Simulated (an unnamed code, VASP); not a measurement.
Two plane-wave programs on PbS

```
Pb S
1.0
     4.37263    0.00000    0.00000
    -2.18631    3.78681    0.00000
     0.00000    0.00000    5.26276
Pb S
2 2
Direct
  0.33333 0.66667 0.25000
  0.66667 0.33333 0.75000
  0.66667 0.33333 0.25000
  0.33333 0.66667 0.75000
```

Alike in both runs: task relaxation of cell and atoms; functional PBE; k mesh 6 × 6 × 4; occupations gaussian, width 0.1 eV; no spin polarisation.

|  | VASP | unnamed code |
| --- | --- | --- |
| version | VASP 6.6.1 | unnamed code |
| potentials or method | VASP PAW PBE potentials, release 64 (Pb_d, S), cutoff 600 eV | scalar-relativistic, plane waves, PAW |
| valence electrons in the cell | 40 | 40 |

|  | VASP | unnamed code | unnamed code less VASP |
| --- | --- | --- | --- |
| gap on the k mesh at the Fermi level, each at its own relaxed structure (eV) | 1.44 | 1.43 | -0.008 |
| relaxed volume (Å³/atom) | 32.97 | 32.72 | -0.251 |
| relaxed cell length with the largest relative difference (Å) | 6.049 | 6.021 | -0.0284 |

Neither program's run includes spin-orbit coupling. Noted on VASP's run: the volume moved by over 15 %.

Run times:

- unnamed code: 9.7 s of wall time on 1 thread of an Intel Xeon 6975P-C (Granite Rapids), started by `dft run input.yaml --threads 1 --pin off --max-ram 2048MiB --backend cpu --events-out ev --progress --plain --runs-dir out`.

Each run was timed once on a host shared with other jobs, which can slow it. The unnamed code's time covers its whole relaxation, of 6 steps. The unnamed code was a development build.
